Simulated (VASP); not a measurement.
# RbMg2 (P6/mmm) in VASP: further runs

Runs on RbMg2. Level: PBE. Tasks: relaxation of cell and atoms.

Program: VASP 6.6.1. These are calculated values, not measurements. Logs are shortened: lines on timing, memory, paths and dates and some standing lists are left out, and cuts for length are marked.

**1. The cell of the first run**

The structure is hexagonal, space group P6/mmm (No. 191). The conventional cell has a = 5.923 Å, b = 5.923 Å, c = 3.646 Å, α = 90.00°, β = 90.00°, γ = 120.00°. Within 4.8 Å of Rb (site symmetry 6/mmm) lie 2 Rb at 3.65 Å and 12 Mg at 3.88 Å. Within 4.5 Å of Mg (site symmetry -6m2) lie 5 Mg at 3.42 to 3.65 Å and 6 Rb at 3.88 Å.

**2. Relaxation of cell and atoms, PBE**

INCAR

```
SYSTEM = RbMg2
  ALGO = Fast
  EDIFF = 1E-6
  EDIFFG = -0.01
  ENCUT = 600
  GGA = PE
  IBRION = 2
  ISIF = 3
  ISMEAR = 0
  LASPH = .TRUE.
  LCHARG = .FALSE.
  LREAL = .FALSE.
  LWAVE = .FALSE.
  NELM = 100
  NSW = 100
  PREC = Accurate
  SIGMA = 0.1
```

KPOINTS

```
k-points
0
G
  12 12 12
  0 0 0
```

POSCAR

```
RbMg2
1.0
    5.9232974137      0.0000000001      0.0000000000
   -2.9616487069      5.1297260344      0.0000000000
    0.0000000000      0.0000000000      3.6463964982
Rb Mg
1 2
Direct
    0.0000000000      0.0000000000      0.0000000000
    0.3333333333      0.6666666667      0.5000000000
    0.6666666667      0.3333333333      0.5000000000
```

Potentials or basis: VASP PAW PBE potentials, release 64 (Rb_sv, Mg).

Started as:

```bash
$ cat potpaw_PBE.64/Rb_sv/POTCAR potpaw_PBE.64/Mg/POTCAR > POTCAR
$ mpirun -np 1 vasp_std > vasp.out
```

OUTCAR:

```text
SYSTEM = RbMg2
   EDIFF = 1E-6
   EDIFFG = -0.01
   ENCUT = 600
   GGA = PE
   IBRION = 2
   ISIF = 3
   ISMEAR = 0
   LASPH = .TRUE.
   LREAL = .FALSE.
   NELM = 100
   NSW = 100
   PREC = Accurate

 ion  position               nearest neighbor table
   1  0.000  0.000  0.000-   2 3.88   3 3.88   2 3.88   3 3.88   2 3.88   2 3.88   3 3.88   3 3.88
                             3 3.88   3 3.88   2 3.88   2 3.88
   2  0.333  0.667  0.500-   3 3.42   3 3.42   3 3.42   1 3.88   1 3.88   1 3.88   1 3.88   1 3.88
                             1 3.88
   3  0.667  0.333  0.500-   2 3.42   2 3.42   2 3.42   1 3.88   1 3.88   1 3.88   1 3.88   1 3.88
                             1 3.88

  LATTYP: Found a hexagonal cell.
 ALAT       =     5.9232974137
 C/A-ratio  =     0.6156024666

  Lattice vectors:

 A1 = (   5.9232974137,   0.0000000001,   0.0000000000)
 A2 = (  -2.9616487069,   5.1297260344,   0.0000000000)
 A3 = (   0.0000000000,   0.0000000000,   3.6463964982)

Analysis of symmetry for initial positions (statically):
=====================================================================
 Subroutine PRICEL returns:
 Original cell was already a primitive cell.

 Routine SETGRP: Setting up the symmetry group for a
 hexagonal supercell.

 Subroutine GETGRP returns: Found 24 space group operations
 (whereof 24 operations were pure point group operations)
 out of a pool of 24 trial point group operations.

The static configuration has the point symmetry D_6h.

Analysis of symmetry for dynamics (positions and initial velocities):
=====================================================================
 Subroutine PRICEL returns:
 Original cell was already a primitive cell.

 Routine SETGRP: Setting up the symmetry group for a
 hexagonal supercell.

 Subroutine GETGRP returns: Found 24 space group operations
 (whereof 24 operations were pure point group operations)
 out of a pool of 24 trial point group operations.

The dynamic configuration has the point symmetry D_6h.

 Subroutine INISYM returns: Found 24 space group operations
 (whereof 24 operations are pure point group operations),
 and found     1 'primitive' translations

----------------------------------------------------------------------------------------

                                     Primitive cell

  volume of cell :     110.7954

  direct lattice vectors                    reciprocal lattice vectors
     5.923297414  0.000000000  0.000000000     0.168824884  0.097471092  0.000000000
    -2.961648707  5.129726034  0.000000000    -0.000000000  0.194942185  0.000000000
     0.000000000  0.000000000  3.646396498     0.000000000  0.000000000  0.274243352

  length of vectors
     5.923297414  5.923297414  3.646396498     0.194942185  0.194942185  0.274243352

  position of ions in fractional coordinates (direct lattice)
     0.000000000  0.000000000  0.000000000
     0.333333333  0.666666667  0.500000000
     0.666666667  0.333333333  0.500000000

  ion indices of the primitive-cell ions
   primitive index   ion index
                 1           1
                 2           2
                 3           3

----------------------------------------------------------------------------------------

 KPOINTS: k-points

Automatic generation of k-mesh.
 Grid dimensions read from file:
 generate k-points for:   12   12   12

 Generating k-lattice:

  Cartesian coordinates                     Fractional coordinates (reciprocal lattice)
     0.014068740  0.008122591  0.000000000     0.083333333 -0.000000000  0.000000000
    -0.000000000  0.016245182  0.000000000     0.000000000  0.083333333  0.000000000
     0.000000000  0.000000000  0.022853613     0.000000000  0.000000000  0.083333333

  Length of vectors
     0.016245182  0.016245182  0.022853613

  Shift w.r.t. Gamma in fractional coordinates (k-lattice)
     0.000000000  0.000000000  0.000000000

 Subroutine IBZKPT returns following result:
 ===========================================

 Found    133 irreducible k-points:

 Following reciprocal coordinates:
            Coordinates               Weight
  0.000000  0.000000  0.000000      1.000000
  0.083333  0.000000  0.000000      6.000000
  0.166667  0.000000  0.000000      6.000000
  0.250000  0.000000  0.000000      6.000000
  0.333333  0.000000  0.000000      6.000000
  0.416667  0.000000  0.000000      6.000000
[... 16 lines left out ...]
  0.250000  0.000000  0.083333     12.000000
  0.333333  0.000000  0.083333     12.000000
 [... further k-points ...]
   k-points           NKPTS =    133   k-points in BZ     NKDIM =    133   number of bands    NBANDS=     10
   number of dos      NEDOS =    301   number of ions     NIONS =      3
   total plane-waves  NPLWV =  69120
   dimension x,y,z NGX =    48 NGY =   48 NGZ =   30
   dimension x,y,z NGXF=    96 NGYF=   96 NGZF=   60
   ions per type =               1   2
   NGX,Y,Z   is equivalent  to a cutoff of  13.47, 13.47, 13.68 a.u.
   NGXF,Y,Z  is equivalent  to a cutoff of  26.94, 26.94, 27.36 a.u.
 SYSTEM =  RbMg2
   PREC   = accura    normal or accurate (medium, high low for compatibility)
   ISTART =      0    job   : 0-new  1-cont  2-samecut
   ICHARG =      2    charge: 1-file 2-atom 10-const
   ISPIN  =      1    spin polarized calculation?
   LNONCOLLINEAR =      F non collinear calculations
   LSORBIT =      F    spin-orbit coupling
   LASPH  =      T    aspherical Exc in radial PAW
   ENCUT  =  600.0 eV  44.10 Ry    6.64 a.u.  11.83 11.83  7.28*2*pi/ulx,y,z
   NELM   =    100;   NELMIN=  2; NELMDL= -5     # of ELM steps
   EDIFF  = 0.1E-05   stopping-criterion for ELM
   LREAL  =      F    real-space projection
   EDIFFG = -.1E-01   stopping-criterion for IOM
   NSW    =    100    number of steps for IOM
   IBRION =      2    ionic relax: 0-MD 1-quasi-New 2-CG
   NFREE  =      1    steps in history (QN), initial steepest desc. (CG)
   ISIF   =      3    stress and relaxation
   ISYM   =      2    0-nonsym 1-usesym 2-fastsym
   POTIM  = 0.5000    time-step for ionic-motion
   TEBEG  =    0.0;   TEEND  =   0.0 temperature during run
   PSTRESS=    0.0 pullay stress
   NELECT =      13.0000    total number of electrons
   NUPDOWN=      -1.0000    fix difference up-down
   EMIN   =  10.00;   EMAX   =-10.00  energy-range for DOS
   EFERMI =   0.00;   METHOD = LEGACY
   ISMEAR =     0;   SIGMA  =   0.10  broadening in eV -4-tet -1-fermi 0-gaus
   EFERMI_NEDOS =   21; number of points for ismear=-14 and -15
   IALGO  =     68    algorithm
   IMIX   =      4    mixing-type and parameters
     AMIX     =   0.40;   BMIX     =  1.00
     AMIX_MAG =   1.60;   BMIX_MAG =  1.00
  volume/ion in A,a.u.               =      36.93       249.23
  Fermi-wavevector in a.u.,A,eV,Ry     =   0.801460  1.514541  8.739550  0.642339
  Thomas-Fermi vector in A             =   1.908952
   LORBIT       =      0    0 simple, 1 ext, 2 COOP (PROOUT), +10 PAW based schemes
   GGA     = PE    functional components
   LHFCALC =     F    Hartree Fock is set to
   AEXX    =    0.0000 exact exchange contribution
   IVDW    =     0    specifies the selected vdW correction
   LEPSILON=     F    determine dielectric tensor
   LRPA    =     F    only Hartree local field effects (RPA)
 conjugate gradient relaxation of ions
 non-spin polarized calculation
 RMM-DIIS sequential band-by-band and
 Gauss-broadening in eV      SIGMA  =   0.10
  energy-cutoff  :      600.00
  volume of cell :      110.80
 maximum number of plane-waves:      3734
 NGX is ok and might be reduce to    48

 number of electron      13.0000000 magnetization

 Free energy of the ion-electron system (eV)
  ---------------------------------------------------
  ext. energy  EPLUGINS =         0.00000000
  ---------------------------------------------------
  free energy    TOTEN  =        -3.09847839 eV

  energy without entropy =       -3.08687443  energy(sigma->0) =       -3.09267641

 E-fermi :   1.2673     XC(G=0):  -7.4483

 val. band max:        1.2592629511   @ k =   0.2500   0.0000   0.4167
 cond. band min:       1.2785231449   @ k =   0.0833   0.0000   0.2500
 fundamental gap:      0.0192601939
 Fermi energy:         1.2672874414

 k-point     1 :       0.0000    0.0000    0.0000
  band No.  band energies     occupation
      1     -26.7632      2.00000
      2     -10.8859      2.00000
      3     -10.8859      2.00000
      4     -10.5636      2.00000
      5      -3.4426      2.00000
      6       1.1570      1.88102
      7       1.1570      1.88102
      8       1.3461      0.26512
      9       3.5981      0.00000
     10       3.6869      0.00000

 k-point     2 :       0.0833    0.0000    0.0000
  band No.  band energies     occupation
      1     -26.7632      2.00000
      2     -10.8883      2.00000
      3     -10.8864      2.00000
      4     -10.5635      2.00000
      5      -3.3960      2.00000
      6       0.6124      2.00000
      7       1.1601      1.87037
      8       1.9218      0.00000
      9       3.1995      0.00000
     10       3.7307      0.00000

 k-point     3 :       0.1667    0.0000    0.0000
  band No.  band energies     occupation
      1     -26.7631      2.00000
      2     -10.8949      2.00000
      3     -10.8878      2.00000
      4     -10.5633      2.00000
      5      -3.2588      2.00000
      6       0.0327      2.00000
      7       1.1683      1.83828
      8       2.3678      0.00000
      9       3.0250      0.00000
     10       3.8460      0.00000
[... 248 lines left out ...]
 k-point    23 :       0.2500    0.0000    0.0833
  band No.  band energies     occupation
      1     -26.7579      2.00000
      2     -10.8946      2.00000
      3     -10.8810      2.00000
      4     -10.6280      2.00000
      5      -2.9553      2.00000
      6      -0.4307      2.00000
      7       1.2348      1.35416
      8       2.2049      0.00000
      9       3.7062      0.00000
     10       4.0305      0.00000

 k-point    24 :       0.3333    0.0000    0.0833
  band No.  band energies     occupation
      1     -26.7578      2.00000
      2     -10.9031      2.00000
      3     -10.8828      2.00000
      4     -10.6276      2.00000
      5      -2.6661      2.00000
      6      -0.9286      2.00000
      7       1.2369      1.33279
      8       1.8937      0.00000
      9       4.2802      0.00000
     10       4.3746      0.00000

 [... further k-points ...]
[... 5 lines left out ...]
  --------------------------------------------------------------------------------------
  -------------------------------------------------------------------------------------
  Total       -0.0092347     -0.0092347     -0.0048760     -0.0000000     -0.0000000      0.0000000
  in kB       -0.1335394     -0.1335394     -0.0705105     -0.0000000     -0.0000000      0.0000000
  external PRESSURE =      -0.1125298 kB  Pullay stress =       0.0000000 kB

 VOLUME and BASIS-vectors are now :
 -----------------------------------------------------------------------------
  energy-cutoff  :      600.00
  volume of cell :      110.80
      direct lattice vectors                 reciprocal lattice vectors
     5.923297414  0.000000000  0.000000000     0.168824884  0.097471092  0.000000000
    -2.961648707  5.129726034  0.000000000    -0.000000000  0.194942185  0.000000000
     0.000000000  0.000000000  3.646396498     0.000000000  0.000000000  0.274243352

 POSITION                                       TOTAL-FORCE (eV/Angst)
 -----------------------------------------------------------------------------------
      0.00000      0.00000      0.00000        -0.000000      0.000000      0.000000
     -0.00000      3.41982      1.82320        -0.000000      0.000000      0.000000
      2.96165      1.70991      1.82320         0.000000     -0.000000     -0.000000
 -----------------------------------------------------------------------------------
    total drift:                                0.000000     -0.000000     -0.000000

  FREE ENERGIE OF THE ION-ELECTRON SYSTEM (eV)
  ---------------------------------------------------
  free  energy   TOTEN  =        -3.0984783939 eV

  energy  without entropy=       -3.0868744314  energy(sigma->0) =       -3.09267641

 reached required accuracy - stopping structural energy minimisation
```

Run time: 3.7 min. Hardware: 1 thread of Intel Xeon 8259CL, shared host; peak memory 0.38 GiB.

Results:

- Free energy: -3.0985 eV
- Pressure after relaxing: 0.0 GPa
- Band gap on the k mesh: zero (an odd number of electrons rules out a gap without spin polarisation)

Final structure:
```
Rb Mg
1.0
     5.92330    0.00000    0.00000
    -2.96165    5.12973    0.00000
     0.00000    0.00000    3.64640
Rb Mg
1 2
Direct
  0.00000 0.00000 0.00000
  0.33333 0.66667 0.50000
  0.66667 0.33333 0.50000
```

Levels at points of the mesh, in eV from the Fermi level:
```
           k point  band 4  band 5  band 6  band 7  band 8  band 9  band 10
(0.00, 0.00, 0.00)  -11.83   -4.71   -0.11   -0.11    0.08    2.33     2.42
(0.50, 0.00, 0.00)  -11.83   -3.40   -3.03   -0.07    0.22    3.29     3.67
(0.00, 0.00, 0.50)  -12.02   -2.19   -1.37    1.74    1.74    2.12     2.12
(0.50, 0.00, 0.50)  -12.03   -1.81   -0.50   -0.11    0.16    0.60     3.22
```

**3. Relaxation of cell and atoms, PBE**

This run uses another cell than the first one, of 40.16 Å³/atom.

INCAR

```
PREC = Accurate
ENCUT = 600
EDIFF = 1E-6
ISMEAR = 0
SIGMA = 0.1
LREAL = False
LASPH = True
NELM = 100
ALGO = Fast
ISIF = 3
LWAVE = False
LCHARG = False
GGA = PE
IBRION = 2
NSW = 100
EDIFFG = -0.01
```

KPOINTS

```
Automatic mesh
0
Gamma
  12 12 12
```

POSCAR

```
RbMg2
1.0
    5.8264860366      0.0000000000      0.0000000000
   -2.9132430184      5.0458849226      0.0000000000
    0.0000000000      0.0000000000      4.0981416920
Rb Mg
1 2
Direct
    0.0000000000      0.0000000000      0.0000000000
    0.3333333333      0.6666666667      0.5000000000
    0.6666666667      0.3333333333      0.5000000000
```

Potentials or basis: VASP PAW PBE potentials, release 64 (Rb_sv, Mg).

Started as:

```bash
$ cat potpaw_PBE.64/Rb_sv/POTCAR potpaw_PBE.64/Mg/POTCAR > POTCAR
$ mpirun -np 1 vasp_std > vasp.out
```

Run time: 46 min. Hardware: 1 thread of Intel Xeon 8259CL, shared host; peak memory 0.44 GiB.

It converged, with:

| Quantity | Value |
| --- | --- |
| Free energy | -3.0986 eV |
| Relaxed volume | 36.81 Å³/atom |
| Relaxed cell | a = 5.919 Å, b = 5.919 Å, c = 3.640 Å, α = 90.00°, β = 90.00°, γ = 120.00° |
| Space group after relaxing (to 0.1 Å) | P6/mmm (No. 191) |
| Energy gained by relaxing | 5.7 meV/atom |
| Ionic steps | 13 |
| Pressure after relaxing | 0.0 GPa |
| Band gap on the k mesh | zero (an odd number of electrons rules out a gap without spin polarisation) |

Step by step:
```tsv
step	energy change (eV)	largest force (eV/Å)	pressure (GPa)	volume (Å³)
1	0.0000	0.0000	-0.37	120.48
2	-0.0029	0.0000	-0.21	118.88
3	-0.0043	0.0000	-0.06	117.37
4	-0.0044	0.0000	-0.01	116.81
5	-0.0044	0.0000	0.00	116.71
6	-0.0046	0.0000	0.00	116.61
7	-0.0051	0.0000	0.00	116.30
8	-0.0063	0.0000	0.00	115.67
9	-0.0090	0.0000	0.01	114.39
10	-0.0160	0.0000	0.01	111.65
11	0.0151	0.0000	0.31	105.53
12	-0.0167	0.0000	0.01	111.12
13	-0.0170	0.0000	0.02	110.43
```

Final structure:
```cif
data_structure
_symmetry_space_group_name_H-M 'P 1'
_symmetry_Int_Tables_number 1
_cell_length_a 5.9190
_cell_length_b 5.9190
_cell_length_c 3.6395
_cell_angle_alpha 90.000
_cell_angle_beta 90.000
_cell_angle_gamma 120.000
_cell_volume 110.43
loop_
_atom_site_label
_atom_site_type_symbol
_atom_site_fract_x
_atom_site_fract_y
_atom_site_fract_z
_atom_site_occupancy
Rb1 Rb 0.00000 0.00000 0.00000 1
Mg1 Mg 0.33333 0.66667 0.50000 1
Mg2 Mg 0.66667 0.33333 0.50000 1
```

Levels at points of the mesh, in eV from the Fermi level:
| k point | band 5 | band 6 | band 7 | band 8 | band 9 | band 10 |
| --- | --- | --- | --- | --- | --- | --- |
| (0.00, 0.00, 0.00) | -4.72 | -0.12 | -0.12 | 0.08 | 2.33 | 2.42 |
| (0.50, 0.00, 0.00) | -3.41 | -3.03 | -0.07 | 0.22 | 3.28 | 3.66 |
| (0.00, 0.00, 0.50) | -2.19 | -1.37 | 1.73 | 1.73 | 2.13 | 2.13 |
| (0.50, 0.00, 0.50) | -1.81 | -0.49 | -0.11 | 0.15 | 0.60 | 3.23 |
